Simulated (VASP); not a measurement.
Wanted: the native input for a VASP 6.6.1 run.

```
Task                   : single point
Functional             : PBE
Potentials or basis    : VASP PAW PBE potentials, release 64 (B, P)
Cutoff                 : 500 eV
k mesh                 : 18 × 18 × 10
Occupations            : gaussian, width 0.1 eV
Spin                   : no spin polarisation
Dipole correction      : no
Further INCAR settings : ALGO = Normal; EDIFF = 1e-06; NBANDS = 16
```

The structure of BP lies in POSCAR:

```
BP
1.0
    3.0667766352      0.0000000000      0.0000000000
   -1.5333883176      2.6559064739      0.0000000000
    0.0000000000      0.0000000000      5.0788704820
B P
2 2
Direct
    0.0000000000      0.0000000000      0.0000000000
    0.0000000000      0.0000000000      0.5000000000
    0.3333333333      0.6666666667      0.2500000000
    0.6666666667      0.3333333333      0.7500000000
```

This cell differs from its parent crystal: atoms taken out.

The input as run:

INCAR

```
SYSTEM = BP
PREC     = Accurate       ! precision mode
ENCUT    = 500            ! plane-wave cutoff, eV
EDIFF    = 1E-6           ! SCF threshold, eV
ISMEAR   = 0              ! smearing method
SIGMA    = 0.1            ! smearing width, eV
LREAL    = .FALSE.        ! projectors in reciprocal space
LASPH    = .TRUE.         ! aspherical terms in the spheres
NELM     = 120            ! most SCF steps
ALGO     = Normal         ! electronic algorithm
ISIF     = 2              ! what is computed and relaxed
LWAVE    = .FALSE.        ! write WAVECAR
LCHARG   = .TRUE.         ! write CHGCAR
GGA      = PE             ! functional
LELF     = .TRUE.         ! ELF
LVHAR    = .TRUE.       
NBANDS   = 16             ! bands
GGA_COMPAT= .FALSE.
```

KPOINTS

```
Automatic mesh
0
G
  18 18 10
  0 0 0
```

Potentials or basis: VASP PAW PBE potentials, release 64 (B, P).

Command:

```bash
$ cat potpaw_PBE.64/B/POTCAR potpaw_PBE.64/P/POTCAR > POTCAR
$ mpirun -np 1 vasp_std > vasp.out
```

It gave:

```json
{"Pressure": "-0.2 GPa", "Band gap on the k mesh": "zero (bands 8 and 9 overlap by 5.96 eV)"}
```

Caveat: the cell differs from its parent crystal (atoms taken out).

It took 2.5 min on 1 thread of Intel Xeon 8259CL, on a shared host, peak memory 0.24 GiB.
